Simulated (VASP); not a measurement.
# WSe (Fm-3m) in VASP: further runs

WSe is run at these levels: r2SCAN+U; tasks: single point.

Program: VASP 6.6.1. These are calculated values, not measurements. Logs are shortened: lines on timing, memory, paths and dates and some standing lists are left out, and cuts for length are marked.

## (1) The cell of the first run

It takes space group Fm-3m (No. 225, cubic). The conventional cell has a = 5.706 Å, b = 5.706 Å, c = 5.706 Å, α = 90.00°, β = 90.00°, γ = 90.00°. Within 3.8 Å of W (site symmetry m-3m) lie 6 Se at 2.85 Å. Within 3.8 Å of Se (site symmetry m-3m) lie 6 W at 2.85 Å.

## (2) Single point, r2SCAN+U, collinear spin

Contents of POSCAR:

```
WSe
1.0
    0.0000000000      2.8530058079      2.8530058079
    2.8530058079      0.0000000000      2.8530058079
    2.8530058079      2.8530058079      0.0000000000
W Se
1 1
Direct
    0.0000000000      0.0000000000      0.0000000000
    0.5000000000      0.5000000000      0.5000000000
```

Contents of INCAR.step1:

```
PREC     = Accurate       # precision mode
ENCUT    = 550            # plane-wave cutoff, eV
ISMEAR   = 0              # smearing method
SIGMA    = 0.1            # smearing width, eV
LREAL    = False          # projectors in reciprocal space
LASPH    = True           # aspherical terms in the spheres
NELM     = 200            # most SCF steps
ISPIN    = 2              # spin polarisation
MAGMOM   = 2.5 0          # initial moments
LMAXMIX  = 4              # l up to which the mixer works
LDAU     = True           # DFT+U
LDAUTYPE = 2            
LDAUL    = 2 -1           # shell
LDAUU    = 6.2 0          # U, eV
LDAUJ    = 0 0          
NBANDS   = 21             # bands
GGA      = PE             # functional
ALGO     = Normal         # electronic algorithm
EDIFF    = 1E-5           # SCF threshold, eV
LWAVE    = True           # write WAVECAR
LCHARG   = False          # write CHGCAR
GGA_COMPAT= False
```

Contents of INCAR.step2:

```
PREC     = Accurate       # precision mode
ENCUT    = 550            # plane-wave cutoff, eV
EDIFF    = 1E-6           # SCF threshold, eV
ISMEAR   = 0              # smearing method
SIGMA    = 0.1            # smearing width, eV
LREAL    = False          # projectors in reciprocal space
LASPH    = True           # aspherical terms in the spheres
NELM     = 200            # most SCF steps
ALGO     = Normal         # electronic algorithm
ISIF     = 2              # what is computed and relaxed
LWAVE    = False          # write WAVECAR
LCHARG   = False          # write CHGCAR
ISPIN    = 2              # spin polarisation
MAGMOM   = 2.5 0          # initial moments
LORBIT   = 11             # projections on sites
LMAXMIX  = 4              # l up to which the mixer works
LDAU     = True           # DFT+U
LDAUTYPE = 2            
LDAUL    = 2 -1           # shell
LDAUU    = 6.2 0          # U, eV
LDAUJ    = 0 0          
LDAUPRINT= 1            
METAGGA  = R2SCAN         # meta-GGA
LMIXTAU  = True         
NBANDS   = 21             # bands
ISTART   = 1            
GGA_COMPAT= False
```

Contents of KPOINTS:

```
regular mesh
0
Gamma
  12 12 12
```

Potentials or basis: VASP PAW PBE potentials, release 64 (W_sv, Se).

Command:

```console
$ cat potpaw_PBE.64/W_sv/POTCAR potpaw_PBE.64/Se/POTCAR > POTCAR
$ cp INCAR.step1 INCAR
$ mpirun -np 1 vasp_std > vasp.out
$ cp INCAR.step2 INCAR
$ mpirun -np 1 vasp_std > vasp.out
```

OUTCAR:

```text
PREC = Accurate
   ENCUT = 550
   EDIFF = 1E-6
   ISMEAR = 0
   LREAL = False
   LASPH = True
   NELM = 200
   ISIF = 2
   ISPIN = 2
   LORBIT = 11
   METAGGA = R2SCAN
   ISTART = 1

 ion  position               nearest neighbor table
   1  0.000  0.000  0.000-   2 2.85   2 2.85   2 2.85   2 2.85   2 2.85   2 2.85
   2  0.500  0.500  0.500-   1 2.85   1 2.85   1 2.85   1 2.85   1 2.85   1 2.85

  LATTYP: Found a face centered cubic cell.
 ALAT       =     5.7060116158

  Lattice vectors:

 A1 = (   0.0000000000,   2.8530058079,   2.8530058079)
 A2 = (   2.8530058079,   0.0000000000,   2.8530058079)
 A3 = (   2.8530058079,   2.8530058079,   0.0000000000)

Analysis of symmetry for initial positions (statically):
=====================================================================
 Subroutine PRICEL returns:
 Original cell was already a primitive cell.

 Routine SETGRP: Setting up the symmetry group for a
 face centered cubic supercell.

 Subroutine GETGRP returns: Found 48 space group operations
 (whereof 48 operations were pure point group operations)
 out of a pool of 48 trial point group operations.

The static configuration has the point symmetry O_h .

Analysis of symmetry for dynamics (positions and initial velocities):
=====================================================================
 Subroutine PRICEL returns:
 Original cell was already a primitive cell.

 Routine SETGRP: Setting up the symmetry group for a
 face centered cubic supercell.

 Subroutine GETGRP returns: Found 48 space group operations
 (whereof 48 operations were pure point group operations)
 out of a pool of 48 trial point group operations.

The dynamic configuration has the point symmetry O_h .

Analysis of structural, dynamic, and magnetic symmetry:
=====================================================================
 Subroutine PRICEL returns:
 Original cell was already a primitive cell.

 Routine SETGRP: Setting up the symmetry group for a
 face centered cubic supercell.

 Subroutine GETGRP returns: Found 48 space group operations
 (whereof 48 operations were pure point group operations)
 out of a pool of 48 trial point group operations.

The overall configuration has the point symmetry O_h .

 Subroutine INISYM returns: Found 48 space group operations
 (whereof 48 operations are pure point group operations),
 and found     1 'primitive' translations

----------------------------------------------------------------------------------------

                                     Primitive cell

  volume of cell :      46.4449

  direct lattice vectors                    reciprocal lattice vectors
     0.000000000  2.853005808  2.853005808    -0.175253762  0.175253762  0.175253762
     2.853005808  0.000000000  2.853005808     0.175253762 -0.175253762  0.175253762
     2.853005808  2.853005808  0.000000000     0.175253762  0.175253762 -0.175253762

  length of vectors
     4.034759507  4.034759507  4.034759507     0.303548419  0.303548419  0.303548419

  position of ions in fractional coordinates (direct lattice)
     0.000000000  0.000000000  0.000000000
     0.500000000  0.500000000  0.500000000

  ion indices of the primitive-cell ions
   primitive index   ion index
                 1           1
                 2           2

----------------------------------------------------------------------------------------

 KPOINTS: regular mesh

Automatic generation of k-mesh.
 Grid dimensions read from file:
 generate k-points for:   12   12   12

 Generating k-lattice:

  Cartesian coordinates                     Fractional coordinates (reciprocal lattice)
    -0.014604480  0.014604480  0.014604480     0.083333333  0.000000000  0.000000000
     0.014604480 -0.014604480  0.014604480     0.000000000  0.083333333  0.000000000
[... 51 lines left out ...]
   ICHARG =      0    charge: 1-file 2-atom 10-const
   ISPIN  =      2    spin polarized calculation?
   LNONCOLLINEAR =      F non collinear calculations
   LSORBIT =      F    spin-orbit coupling
   LASPH  =      T    aspherical Exc in radial PAW
   ENCUT  =  550.0 eV  40.42 Ry    6.36 a.u.   7.72  7.72  7.72*2*pi/ulx,y,z
   NELM   =    200;   NELMIN=  2; NELMDL=  0     # of ELM steps
   EDIFF  = 0.1E-05   stopping-criterion for ELM
   LREAL  =      F    real-space projection
   EDIFFG = 0.1E-04   stopping-criterion for IOM
   NSW    =      0    number of steps for IOM
   IBRION =     -1    ionic relax: 0-MD 1-quasi-New 2-CG
   NFREE  =      0    steps in history (QN), initial steepest desc. (CG)
   ISIF   =      2    stress and relaxation
   ISYM   =      2    0-nonsym 1-usesym 2-fastsym
   POTIM  = 0.5000    time-step for ionic-motion
   TEBEG  =    0.0;   TEEND  =   0.0 temperature during run
   PSTRESS=    0.0 pullay stress
   NELECT =      20.0000    total number of electrons
   NUPDOWN=      -1.0000    fix difference up-down
   EMIN   =  10.00;   EMAX   =-10.00  energy-range for DOS
   EFERMI =   0.00;   METHOD = LEGACY
   ISMEAR =     0;   SIGMA  =   0.10  broadening in eV -4-tet -1-fermi 0-gaus
   EFERMI_NEDOS =   21; number of points for ismear=-14 and -15
   IALGO  =     38    algorithm
   IMIX   =      4    mixing-type and parameters
     AMIX     =   0.40;   BMIX     =  1.00
     AMIX_MAG =   1.60;   BMIX_MAG =  1.00
  volume/ion in A,a.u.               =      23.22       156.71
  Fermi-wavevector in a.u.,A,eV,Ry     =   1.236248  2.336169 20.793899  1.528308
  Thomas-Fermi vector in A             =   2.370864
   LORBIT       =     11    0 simple, 1 ext, 2 COOP (PROOUT), +10 PAW based schemes
 LDA+U is selected, type is set to LDAUTYPE =  2
   angular momentum for each species LDAUL =     2   -1
   U (eV)           for each species LDAUU =   6.2  0.0
   J (eV)           for each species LDAUJ =   0.0  0.0
   METAGGA = R2SCAN    functional components
   LHFCALC =     F    Hartree Fock is set to
   AEXX    =    0.0000 exact exchange contribution
   IVDW    =     0    specifies the selected vdW correction
   LEPSILON=     F    determine dielectric tensor
   LRPA    =     F    only Hartree local field effects (RPA)
 spin polarized calculation
 Gauss-broadening in eV      SIGMA  =   0.10
  energy-cutoff  :      550.00
  volume of cell :       46.44
 maximum number of plane-waves:      1381
   NGX = 15   NGY = 15   NGZ = 15

atom =   1  type =  1  l = 2

 onsite density matrix

spin component  1

  0.7981 -0.0000  0.0000  0.0000 -0.0000
 -0.0000  0.7981 -0.0000  0.0000 -0.0000
  0.0000 -0.0000  0.4362 -0.0000 -0.0000
  0.0000  0.0000 -0.0000  0.7981 -0.0000
 -0.0000 -0.0000 -0.0000 -0.0000  0.4362

spin component  2

  0.0107  0.0000  0.0000  0.0000 -0.0000
  0.0000  0.0107 -0.0000 -0.0000 -0.0000
  0.0000 -0.0000  0.0587 -0.0000  0.0000
  0.0000 -0.0000 -0.0000  0.0107 -0.0000
 -0.0000 -0.0000  0.0000 -0.0000  0.0587

 occupancies and eigenvectors

  o =  0.0107  v =  0.0000  0.0000  0.0000  0.0000  0.0000  0.9999 -0.0086 -0.0000 -0.0066  0.0000      0.0000  0.0000  0.0000  0.0000  0.0000  0.0000  0.0000  0.0000  0.0000  0.0000
  o =  0.0107  v =  0.0000  0.0000  0.0000  0.0000  0.0000  0.0067  0.0082  0.0000  0.9999  0.0000      0.0000  0.0000  0.0000  0.0000  0.0000  0.0000  0.0000  0.0000  0.0000  0.0000
  o =  0.0107  v =  0.0000  0.0000  0.0000  0.0000  0.0000 -0.0085 -0.9999  0.0000  0.0082 -0.0000      0.0000  0.0000  0.0000  0.0000  0.0000  0.0000  0.0000  0.0000  0.0000  0.0000
  o =  0.0587  v =  0.0000  0.0000  0.0000  0.0000  0.0000  0.0000  0.0000  1.0000 -0.0000  0.0030      0.0000  0.0000  0.0000  0.0000  0.0000  0.0000  0.0000  0.0000  0.0000  0.0000
  o =  0.0587  v =  0.0000  0.0000  0.0000  0.0000  0.0000 -0.0000 -0.0000 -0.0030 -0.0000  1.0000      0.0000  0.0000  0.0000  0.0000  0.0000  0.0000  0.0000  0.0000  0.0000  0.0000
  o =  0.4362  v =  0.0000 -0.0000  0.9996  0.0000  0.0286  0.0000  0.0000  0.0000  0.0000  0.0000      0.0000  0.0000  0.0000  0.0000  0.0000  0.0000  0.0000  0.0000  0.0000  0.0000
  o =  0.4362  v =  0.0000 -0.0000  0.0286  0.0000 -0.9996  0.0000  0.0000  0.0000  0.0000  0.0000      0.0000  0.0000  0.0000  0.0000  0.0000  0.0000  0.0000  0.0000  0.0000  0.0000
  o =  0.7981  v =  1.0000  0.0000  0.0000  0.0000  0.0000  0.0000  0.0000  0.0000  0.0000  0.0000      0.0000  0.0000  0.0000  0.0000  0.0000  0.0000  0.0000  0.0000  0.0000  0.0000
  o =  0.7981  v =  0.0000  0.4923 -0.0000  0.8704 -0.0000  0.0000  0.0000  0.0000  0.0000  0.0000      0.0000  0.0000  0.0000  0.0000  0.0000  0.0000  0.0000  0.0000  0.0000  0.0000
  o =  0.7981  v =  0.0000  0.8704  0.0000 -0.4923 -0.0000  0.0000  0.0000  0.0000  0.0000  0.0000      0.0000  0.0000  0.0000  0.0000  0.0000  0.0000  0.0000  0.0000  0.0000  0.0000

 number of electron      19.9999999 magnetization       3.9895543

 Free energy of the ion-electron system (eV)
  ---------------------------------------------------
  ext. energy  EPLUGINS =         0.00000000
  ---------------------------------------------------
  free energy    TOTEN  =       -59.27165437 eV

  energy without entropy =      -59.26791534  energy(sigma->0) =      -59.26978486

 E-fermi :   6.6997     XC(G=0): -11.0034

 val. band max:        6.6669199329   @ k =  -0.3333   0.2500   0.0833
 cond. band min:       6.7109298397   @ k =  -0.4167   0.2500   0.0000
 fundamental gap:      0.0440099068
 Fermi energy:         6.6997054846

 spin component 1

 k-point     1 :       0.0000    0.0000    0.0000
  band No.  band energies     occupation
      1     -70.6106      1.00000
      2     -34.5446      1.00000
      3     -34.5446      1.00000
      4     -34.5446      1.00000
      5      -9.1206      1.00000
      6       2.3059      1.00000
[... 1145 lines left out ...]
     20      21.1399      0.00000
     21      21.6727      0.00000

 [... further k-points ...]

------------------------ aborting loop because EDIFF is reached ----------------------------------------

  FORCE on cell =-STRESS in cart. coord.  units (eV):
  Direction    XX          YY          ZZ          XY          YZ          ZX
  --------------------------------------------------------------------------------------
  -------------------------------------------------------------------------------------
  Total       -0.5118024     -0.5118024     -0.5118024      0.0000000      0.0000000      0.0000000
  in kB      -17.6552933    -17.6552933    -17.6552933      0.0000000      0.0000000      0.0000000
  external PRESSURE =     -17.6552933 kB  Pullay stress =       0.0000000 kB

 VOLUME and BASIS-vectors are now :
 -----------------------------------------------------------------------------
  energy-cutoff  :      550.00
  volume of cell :       46.44
      direct lattice vectors                 reciprocal lattice vectors
     0.000000000  2.853005808  2.853005808    -0.175253762  0.175253762  0.175253762
     2.853005808  0.000000000  2.853005808     0.175253762 -0.175253762  0.175253762
     2.853005808  2.853005808  0.000000000     0.175253762  0.175253762 -0.175253762

 POSITION                                       TOTAL-FORCE (eV/Angst)
 -----------------------------------------------------------------------------------
      0.00000      0.00000      0.00000         0.000000     -0.000000     -0.000000
      2.85301      2.85301      2.85301         0.000000      0.000000      0.000000
 -----------------------------------------------------------------------------------
    total drift:                                0.000000     -0.000000     -0.000000

  FREE ENERGIE OF THE ION-ELECTRON SYSTEM (eV)
  ---------------------------------------------------
  free  energy   TOTEN  =       -59.2716543744 eV

  energy  without entropy=      -59.2679153449  energy(sigma->0) =      -59.26978486

 total charge

# of ion       s       p       d       tot
------------------------------------------
    1        2.298   6.075   3.378  11.751
    2        1.439   2.413   0.052   3.905
--------------------------------------------------
tot          3.737   8.488   3.430  15.656

 magnetization (x)

# of ion       s       p       d       tot
------------------------------------------
    1        0.173   0.029   3.086   3.287
    2        0.017  -0.145   0.045  -0.082
--------------------------------------------------
tot          0.190  -0.116   3.131   3.205
```

It took 15 min on 1 thread of Oxide Virtual Turin-like, shared host; peak memory 0.26 GiB.

What came out:

```
Free energy                                           : -59.2717 eV
Pressure                                              : -1.8 GPa
Band gap on the k mesh                                : zero (filled and empty bands overlap)
Net moment                                            : 3.99 μB per cell
Site moments                                          : W +3.29; Se -0.08 μB
Valence electrons inside the program's atomic spheres : W 11.75; Se 3.90
```

Levels at points of the mesh, in eV from the Fermi level:
Spin up:
| k point | band 8 | band 9 | band 10 | band 11 | band 12 | band 13 | band 14 | band 15 | band 16 | band 17 |
| --- | --- | --- | --- | --- | --- | --- | --- | --- | --- | --- |
| (0.00, 0.00, 0.00) | -4.39 | -2.92 | -2.92 | -2.92 | -1.99 | -1.99 | -1.11 | 7.58 | 10.05 | 10.05 |
| (0.50, 0.00, 0.00) | -5.66 | -3.10 | -3.10 | -2.87 | 1.57 | 3.02 | 3.02 | 4.66 | 4.66 | 6.19 |
| (0.50, 0.50, 0.00) | -4.22 | -4.22 | -3.02 | -3.02 | -1.59 | -1.33 | 0.24 | 7.42 | 8.27 | 10.31 |
Spin down:
| k point | band 6 | band 7 | band 8 | band 9 | band 10 | band 11 |
| --- | --- | --- | --- | --- | --- | --- |
| (0.00, 0.00, 0.00) | -2.96 | -2.96 | -2.96 | 0.94 | 1.86 | 1.86 |
| (0.50, 0.00, 0.00) | -7.06 | -4.32 | -4.32 | 2.54 | 4.18 | 4.42 |
| (0.50, 0.50, 0.00) | -6.00 | -4.14 | -4.14 | -0.13 | 1.20 | 3.01 |

Eigenvalues of the final occupation matrices:
| site | spin | trace | eigenvalues |
| --- | --- | --- | --- |
| site 1 d | 1 | 3.27 | 0.44 0.44 0.80 0.80 0.80 |
| site 1 d | 2 | 0.15 | 0.01 0.01 0.01 0.06 0.06 |

Caveat: the PAW data sets were made with another functional, which shifts forces and pressure a little; spin-orbit coupling is left out, which moves the levels of the heavy elements.

(Part 1 of 3 ends here.)

The gap in the log of VASP goes by the Fermi energy; the results here count the filled bands.